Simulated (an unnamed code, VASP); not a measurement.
# Two plane-wave programs on Cu2O

File INCAR:

```
SYSTEM = Cu2O
  PREC = Accurate
  ENCUT = 820
  EDIFF = 1E-6
  ISMEAR = 0
  SIGMA = 0.05
  LREAL = .FALSE.
  LASPH = .TRUE.
  NELM = 120
  ALGO = Normal
  ISIF = 2
  LWAVE = .FALSE.
  LCHARG = .FALSE.
  GGA = PS
  NBANDS = 53
  GGA_COMPAT = .FALSE.
```

The input KPOINTS:

```
Automatic mesh
0
G
  8 8 8
  0 0 0
```

File POSCAR:

```
Cu2O
1.0
    4.0534586891      0.0000000000      0.0000000000
    0.0000000000      4.0534586891      0.0000000000
    0.0000000000      0.0000000000      4.3912469131
Cu O
4 2
Direct
    0.2500000000      0.2500000000      0.2500000000
    0.2500000000      0.7500000000      0.7500000000
    0.7500000000      0.7500000000      0.2500000000
    0.7500000000      0.2500000000      0.7500000000
    0.0000000000      0.0000000000      0.0000000000
    0.5000000000      0.5000000000      0.5000000000
```

Input for the unnamed code:

```yaml
crystal:
  lattice:
    - [4.0534586891, 0.0, 0.0]
    - [0.0, 4.0534586891, 0.0]
    - [0.0, 0.0, 4.3912469131]
  atoms:
    - { symbol: Cu, position: [0.25, 0.25, 0.25] }
    - { symbol: Cu, position: [0.25, 0.75, 0.75] }
    - { symbol: Cu, position: [0.75, 0.75, 0.25] }
    - { symbol: Cu, position: [0.75, 0.25, 0.75] }
    - { symbol: O, position: [0.0, 0.0, 0.0] }
    - { symbol: O, position: [0.5, 0.5, 0.5] }
basis:
  ecutwfc: 420
kpoints:
  mp_grid: { grid: [8, 8, 8] }
hamiltonian:
  xc: pbesol
scf:
  occupations: { method: gaussian, width: 0.05 }
output:
  forces: true
  stress: true
  eigenvalues: true
```

Change from the starting cell: strain -0.040 along x and y, +0.040 along z, atoms carried along.

Alike in both runs: task single point; functional PBEsol; k mesh 8 × 8 × 8; occupations gaussian, width 0.05 eV; no spin polarisation.

|  | VASP | unnamed code |
| --- | --- | --- |
| version | VASP 6.6.1 | unnamed code |
| potentials or method | VASP PAW PBE potentials, release 64 (Cu_sv_GW, O), cutoff 820 eV | scalar-relativistic, plane waves, PAW |
| valence electrons in the cell | 88 | 88 |

```csv
,VASP,unnamed code,unnamed code less VASP
gap on the k mesh at the Fermi level (eV),0.50,0.51,+0.009
least direct gap on the mesh (eV),0.50,0.51,+0.009
pressure (GPa),4.9,5.8,+0.85
"traceless stress, the component that is largest in VASP (GPa)",-0.67,-0.68,-0.003
```

VASP's potentials were made for PBE, not for PBEsol.

Run times:

- unnamed code: 8.9 s of wall time on 2 threads of an Arm Neoverse V1, started by `dft run input.yaml --threads 2 --pin off --max-ram 5120MiB --backend cpu --events-out ev --progress --plain --runs-dir out`.

Each time is that of a single run on a host shared with other jobs, which can slow it. A run may also have computed things that aren't shown. The unnamed code was a development build.
